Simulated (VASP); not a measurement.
Sn4O7 (a cell with a defect), 11 atoms in the cell. The cell holds a defect, 11 atoms: a = 5.692 Å, b = 5.692 Å, c = 5.692 Å, α = 69.33°, β = 69.33°, γ = 69.33°.  This cell differs from its parent crystal: atoms taken out, atom 11 moved 0.167 of the way to it and +0.500 Å across, host rigid.

```yaml
Program: VASP 6.6.1
Task: single point
Functional: PBE
Dispersion: D3(BJ)
Potentials_or_basis: VASP PAW PBE potentials, release 64 (Sn_d, O)
Cutoff: 520 eV
k_mesh: 6 × 6 × 6
Occupations: gaussian, width 0.05 eV
Spin: no spin polarisation
Dipole_correction: no
Charge: 2
Further_INCAR_settings: ALGO = Normal; EDIFF = 1e-06; NBANDS = 60; NELECT = 96.0
```

Potentials or basis: VASP PAW PBE potentials, release 64 (Sn_d, O).

The run is started by

```sh
$ cat potpaw_PBE.64/Sn_d/POTCAR potpaw_PBE.64/O/POTCAR > POTCAR
$ mpirun -np 4 vasp_std > vasp.out
```

Hardware: 4 MPI ranks on Oxide Virtual Turin-like Processor (shared host).

**Question.** How long does it take, and how much memory?

**Answer.** Wall time 8.8 min on 4 MPI ranks on Oxide Virtual Turin-like Processor, with other jobs on the host, peak memory 0.75 GiB a rank. Counts: scf iterations 17, k points 112.
